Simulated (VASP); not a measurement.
Mg2Zr, 6 atoms in the cell. The structure is cubic, space group Fd-3m (No. 227). The conventional cell has a = 7.443 Å, b = 7.443 Å, c = 7.443 Å, α = 90.00°, β = 90.00°, γ = 90.00°. Zr (site symmetry -43m) has 12 Mg at 3.09 Å and 4 Zr at 3.22 Å within 4.1 Å. Mg (site symmetry -3m) has 6 Mg at 2.63 Å and 6 Zr at 3.09 Å within 3.5 Å. 

* Program: VASP 6.6.1
* Task: single point
* Functional: PBEsol
* Potentials or basis: VASP PAW PBE potentials, release 64 (Zr_sv, Mg)
* Cutoff: 520 eV
* k mesh: 8 × 8 × 8
* Occupations: gaussian, width 0.2484 eV
* Spin: no spin polarisation
* Dipole correction: no
* k mesh for the DOS: 12 × 12 × 12
* Occupations for the DOS: tetrahedron
* Further INCAR settings: ALGO = Normal; EDIFF = 1e-06

Potentials or basis: VASP PAW PBE potentials, release 64 (Zr_sv, Mg).

Command:

```console
$ cat potpaw_PBE.64/Zr_sv/POTCAR potpaw_PBE.64/Mg/POTCAR > POTCAR
$ cp INCAR.step1 INCAR
$ cp KPOINTS.step1 KPOINTS
$ mpirun -np 1 vasp_std > vasp.out
$ cp INCAR.step2 INCAR
$ cp KPOINTS.step2 KPOINTS
$ mpirun -np 1 vasp_std > vasp.out
```

Hardware: 1 thread of Intel Xeon 8481C, on a shared host.

Problem. How long does it take, and how much memory?

Solution. Wall time 4.6 min on 1 thread of Intel Xeon 8481C (shared host), peak memory 0.32 GiB. Counts: k points 72.
